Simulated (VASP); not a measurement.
# KPrBr4 (P4/mmm) in VASP: a series of runs, part 2 of 2

VASP 6.6.1. The steps go on from the part before.

### Step 5. Relaxation of shape and atoms at fixed volume, PBE (38.32 Å³/atom)

This run uses another cell than the first one, of 38.32 Å³/atom.

Contents of INCAR:

```
  ALGO = Normal
  EDIFF = 1E-7
  EDIFFG = -0.01
  ENCUT = 500
  GGA = PE
  GGA_COMPAT = False
  IBRION = 2
  ISIF = 4
  ISMEAR = 0
  LASPH = True
  LCHARG = False
  LMAXMIX = 6
  LREAL = False
  LWAVE = False
  NELM = 200
  NELMIN = 4
  NSW = 50
  PREC = Accurate
  SIGMA = 0.02
```

Contents of KPOINTS:

```
k-points
0
Gamma
  6 6 4
```

Contents of POSCAR:

```
KPrBr4
1.0
    5.2825272517      0.0000000000      0.0000000000
    0.0000000000      5.2825272517      0.0000000000
    0.0000000000      0.0000000000      8.2395439585
K Pr Br
1 1 4
Direct
    0.5000000000      0.5000000000      0.5000000000
    0.0000000000      0.0000000000      0.0000000000
    0.5000000000      0.0000000000      0.7844913514
    0.0000000000      0.5000000000      0.2155086486
    0.5000000000      0.0000000000      0.2155086486
    0.0000000000      0.5000000000      0.7844913514
```

Potentials or basis: VASP PAW PBE potentials, release 64 (K_sv, Pr_3, Br), 4f in core.

Launch:

```bash
$ cat potpaw_PBE.64/K_sv/POTCAR potpaw_PBE.64/Pr_3/POTCAR potpaw_PBE.64/Br/POTCAR > POTCAR
$ mpirun -np 1 vasp_std > vasp.out
```

OUTCAR:

```text
EDIFF = 1E-7
   EDIFFG = -0.01
   ENCUT = 500
   GGA = PE
   IBRION = 2
   ISIF = 4
   ISMEAR = 0
   LASPH = True
   LREAL = False
   NELM = 200
   NELMIN = 4
   NSW = 50
   PREC = Accurate

 ion  position               nearest neighbor table
   1  0.500  0.500  0.500-
   2  0.000  0.000  0.000-   3 3.18   4 3.18   5 3.18   6 3.18   4 3.18   6 3.18   3 3.18   5 3.18

   3  0.500  0.000  0.784-   2 3.18   2 3.18
   4  0.000  0.500  0.216-   2 3.18   2 3.18
   5  0.500  0.000  0.216-   2 3.18   2 3.18
   6  0.000  0.500  0.784-   2 3.18   2 3.18

  LATTYP: Found a simple tetragonal cell.
 ALAT       =     5.2825272517
 C/A-ratio  =     1.5597731097

  Lattice vectors:

 A1 = (   5.2825272517,   0.0000000000,   0.0000000000)
 A2 = (   0.0000000000,   5.2825272517,   0.0000000000)
 A3 = (   0.0000000000,   0.0000000000,   8.2395439585)

Analysis of symmetry for initial positions (statically):
=====================================================================
 Subroutine PRICEL returns:
 Original cell was already a primitive cell.

 Routine SETGRP: Setting up the symmetry group for a
 simple tetragonal supercell.

 Subroutine GETGRP returns: Found 16 space group operations
 (whereof 16 operations were pure point group operations)
 out of a pool of 16 trial point group operations.

The static configuration has the point symmetry D_4h.

Analysis of symmetry for dynamics (positions and initial velocities):
=====================================================================
 Subroutine PRICEL returns:
 Original cell was already a primitive cell.

 Routine SETGRP: Setting up the symmetry group for a
 simple tetragonal supercell.

 Subroutine GETGRP returns: Found 16 space group operations
 (whereof 16 operations were pure point group operations)
 out of a pool of 16 trial point group operations.

The dynamic configuration has the point symmetry D_4h.

 Subroutine INISYM returns: Found 16 space group operations
 (whereof 16 operations are pure point group operations),
 and found     1 'primitive' translations

----------------------------------------------------------------------------------------

                                     Primitive cell

  volume of cell :     229.9253

  direct lattice vectors                    reciprocal lattice vectors
     5.282527252  0.000000000  0.000000000     0.189303330  0.000000000  0.000000000
     0.000000000  5.282527252  0.000000000     0.000000000  0.189303330  0.000000000
     0.000000000  0.000000000  8.239543959     0.000000000  0.000000000  0.121365940

  length of vectors
     5.282527252  5.282527252  8.239543959     0.189303330  0.189303330  0.121365940

  position of ions in fractional coordinates (direct lattice)
     0.500000000  0.500000000  0.500000000
     0.000000000  0.000000000  0.000000000
     0.500000000  0.000000000  0.784491351
     0.000000000  0.500000000  0.215508649
     0.500000000  0.000000000  0.215508649
     0.000000000  0.500000000  0.784491351

  ion indices of the primitive-cell ions
   primitive index   ion index
                 1           1
                 2           2
                 3           3
                 4           4
[... 53 lines left out ...]
  0.333333  0.000000  0.500000      4.000000
  0.500000  0.000000  0.500000      2.000000
 [... further k-points ...]
   k-points           NKPTS =     30   k-points in BZ     NKDIM =     30   number of bands    NBANDS=     28
   number of dos      NEDOS =    301   number of ions     NIONS =      6
   total plane-waves  NPLWV =  96000
   dimension x,y,z NGX =    40 NGY =   40 NGZ =   60
   dimension x,y,z NGXF=    80 NGYF=   80 NGZF=  120
   ions per type =               1   1   4
   NGX,Y,Z   is equivalent  to a cutoff of  12.59, 12.59, 12.11 a.u.
   NGXF,Y,Z  is equivalent  to a cutoff of  25.18, 25.18, 24.21 a.u.
 SYSTEM =  unknown system
   PREC   = accura    normal or accurate (medium, high low for compatibility)
   ISTART =      0    job   : 0-new  1-cont  2-samecut
   ICHARG =      2    charge: 1-file 2-atom 10-const
   ISPIN  =      1    spin polarized calculation?
   LNONCOLLINEAR =      F non collinear calculations
   LSORBIT =      F    spin-orbit coupling
   LASPH  =      T    aspherical Exc in radial PAW
   ENCUT  =  500.0 eV  36.75 Ry    6.06 a.u.   9.63  9.63 15.02*2*pi/ulx,y,z
   NELM   =    200;   NELMIN=  4; NELMDL= -5     # of ELM steps
   EDIFF  = 0.1E-06   stopping-criterion for ELM
   LREAL  =      F    real-space projection
   EDIFFG = -.1E-01   stopping-criterion for IOM
   NSW    =     50    number of steps for IOM
   IBRION =      2    ionic relax: 0-MD 1-quasi-New 2-CG
   NFREE  =      1    steps in history (QN), initial steepest desc. (CG)
   ISIF   =      4    stress and relaxation
   ISYM   =      2    0-nonsym 1-usesym 2-fastsym
   POTIM  = 0.5000    time-step for ionic-motion
   TEBEG  =    0.0;   TEEND  =   0.0 temperature during run
   PSTRESS=    0.0 pullay stress
   NELECT =      48.0000    total number of electrons
   NUPDOWN=      -1.0000    fix difference up-down
   EMIN   =  10.00;   EMAX   =-10.00  energy-range for DOS
   EFERMI =   0.00;   METHOD = LEGACY
   ISMEAR =     0;   SIGMA  =   0.02  broadening in eV -4-tet -1-fermi 0-gaus
   EFERMI_NEDOS =   21; number of points for ismear=-14 and -15
   IALGO  =     38    algorithm
   IMIX   =      4    mixing-type and parameters
     AMIX     =   0.40;   BMIX     =  1.00
     AMIX_MAG =   1.60;   BMIX_MAG =  1.00
  volume/ion in A,a.u.               =      38.32       258.60
  Fermi-wavevector in a.u.,A,eV,Ry     =   0.971165  1.835236 12.832491  0.943161
  Thomas-Fermi vector in A             =   2.101360
   LORBIT       =      0    0 simple, 1 ext, 2 COOP (PROOUT), +10 PAW based schemes
   GGA     = PE    functional components
   LHFCALC =     F    Hartree Fock is set to
   AEXX    =    0.0000 exact exchange contribution
   IVDW    =     0    specifies the selected vdW correction
   LEPSILON=     F    determine dielectric tensor
   LRPA    =     F    only Hartree local field effects (RPA)
 conjugate gradient relaxation of ions
 non-spin polarized calculation
 Gauss-broadening in eV      SIGMA  =   0.02
  energy-cutoff  :      500.00
  volume of cell :      229.93
 maximum number of plane-waves:      5870
 NGX is ok and might be reduce to    40

--------------------------------------- Ionic step        1  -------------------------------------------

 number of electron      47.9999997 magnetization

 Free energy of the ion-electron system (eV)
  ---------------------------------------------------
  ext. energy  EPLUGINS =         0.00000000
  ---------------------------------------------------
  free energy    TOTEN  =       -23.15775661 eV

  energy without entropy =      -23.15775661  energy(sigma->0) =      -23.15775661

------------------------ aborting loop because EDIFF is reached ----------------------------------------

  FORCE on cell =-STRESS in cart. coord.  units (eV):
  Direction    XX          YY          ZZ          XY          YZ          ZX
  --------------------------------------------------------------------------------------
  -------------------------------------------------------------------------------------
  Total       -2.9125790     -2.9125790     -2.6821486      0.0000000      0.0000000      0.0000000
  in kB      -20.2955876    -20.2955876    -18.6898905      0.0000000      0.0000000      0.0000000
  external PRESSURE =     -19.7603552 kB  Pullay stress =       0.0000000 kB
[... 187 lines left out ...]
--------------------------------------- Ionic step        6  -------------------------------------------

 number of electron      47.9999999 magnetization

 Free energy of the ion-electron system (eV)
  ---------------------------------------------------
  ext. energy  EPLUGINS =         0.00000000
  ---------------------------------------------------
  free energy    TOTEN  =       -23.16801317 eV

  energy without entropy =      -23.16801317  energy(sigma->0) =      -23.16801317

 E-fermi :  -0.1084     XC(G=0):  -7.4429

 val. band max:       -0.3069269620   @ k =   0.5000   0.5000   0.0000
 cond. band min:       2.3348494232   @ k =   0.0000   0.0000   0.0000
 fundamental gap:      2.6417763853
 Fermi energy:        -0.1084011107

 k-point     1 :       0.0000    0.0000    0.0000
  band No.  band energies     occupation
      1     -36.8638      2.00000
      2     -29.3742      2.00000
      3     -18.7620      2.00000
      4     -18.6622      2.00000
      5     -18.6622      2.00000
      6     -14.0769      2.00000
[... 733 lines left out ...]
     27       3.4295      0.00000
     28       4.1953      0.00000

 [... further k-points ...]

------------------------ aborting loop because EDIFF is reached ----------------------------------------

  FORCE on cell =-STRESS in cart. coord.  units (eV):
  Direction    XX          YY          ZZ          XY          YZ          ZX
  --------------------------------------------------------------------------------------
  -------------------------------------------------------------------------------------
  Total       -2.3531152     -2.3531152     -2.3798105      0.0000000      0.0000000      0.0000000
  in kB      -16.3971021    -16.3971021    -16.5831217      0.0000000      0.0000000      0.0000000
  external PRESSURE =     -16.4591086 kB  Pullay stress =       0.0000000 kB
[... 21 lines left out ...]
  FREE ENERGIE OF THE ION-ELECTRON SYSTEM (eV)
  ---------------------------------------------------
  free  energy   TOTEN  =       -23.1680131706 eV

  energy  without entropy=      -23.1680131706  energy(sigma->0) =      -23.16801317

 reached required accuracy - stopping structural energy minimisation
```

Wall time 5.5 min (1 thread of Intel Xeon 6975P-C (Granite Rapids), shared host); peak memory 0.44 GiB.

What came out:

* Free energy: -23.1680 eV
* Energy gained by relaxing: 1.7 meV/atom
* Ionic steps: 6
* Pressure after relaxing: -1.6 GPa
* Band gap on the k mesh: 2.64 eV (least direct gap 2.85 eV)

Step by step:
```tsv
step	energy change (eV)	largest force (eV/Å)	pressure (GPa)	volume (Å³)
1	0.0000	0.1136	-1.98	229.93
2	-0.0026	0.0957	-1.93	229.93
3	-0.0080	0.0405	-1.79	229.93
4	-0.0079	0.0749	-1.50	229.93
5	-0.0098	0.0154	-1.66	229.93
6	-0.0103	0.0018	-1.65	229.93
```

Final structure:
```
K Pr Br
1.0
     5.25031    0.00000    0.00000
     0.00000    5.25031    0.00000
     0.00000    0.00000    8.34098
K Pr Br
1 1 4
Direct
  0.50000 0.50000 0.50000
  0.00000 0.00000 0.00000
  0.50000 0.00000 0.78914
  0.00000 0.50000 0.21086
  0.50000 0.00000 0.21086
  0.00000 0.50000 0.78914
```

Caveat: spin-orbit coupling is left out, which moves the levels of the heavy elements; the 4f electrons are frozen in the core, so they carry no moment and show no levels.

### Step 6. The runs side by side

```csv
task,level,cell,gap on the mesh (eV),pressure (GPa),largest force (eV/Å)
single point,PBE,"a = 5.034, b = 5.034, c = 7.506 Å, 6 atoms, atomic positions A",2.64,2.6,0.02
single point,PBE,"a = 5.073, b = 5.073, c = 7.636 Å, 6 atoms, atomic positions B",2.65,1.6,0.02
single point,PBE+D3(BJ),"a = 5.073, b = 5.073, c = 7.636 Å, 6 atoms, atomic positions B",2.65,0.3,0.03
relaxation of shape and atoms at fixed volume,PBE,"relaxed from a = 5.283, b = 5.283, c = 8.240 Å, 6 atoms, atomic positions C",2.64,-1.6,-
```

Alike in all rows: potentials or basis VASP PAW PBE potentials, release 64 (K_sv, Pr_3, Br), 4f in core; no spin polarisation; k mesh 6 × 6 × 4; cutoff (eV) 500; smearing gaussian 0.02 eV.

Caveats: spin-orbit coupling is left out, which moves the levels of the heavy elements; the 4f electrons are frozen in the core, so they carry no moment and show no levels; three body term missing (at least some runs).

Absolute energies hang on the potentials; compare differences alone.
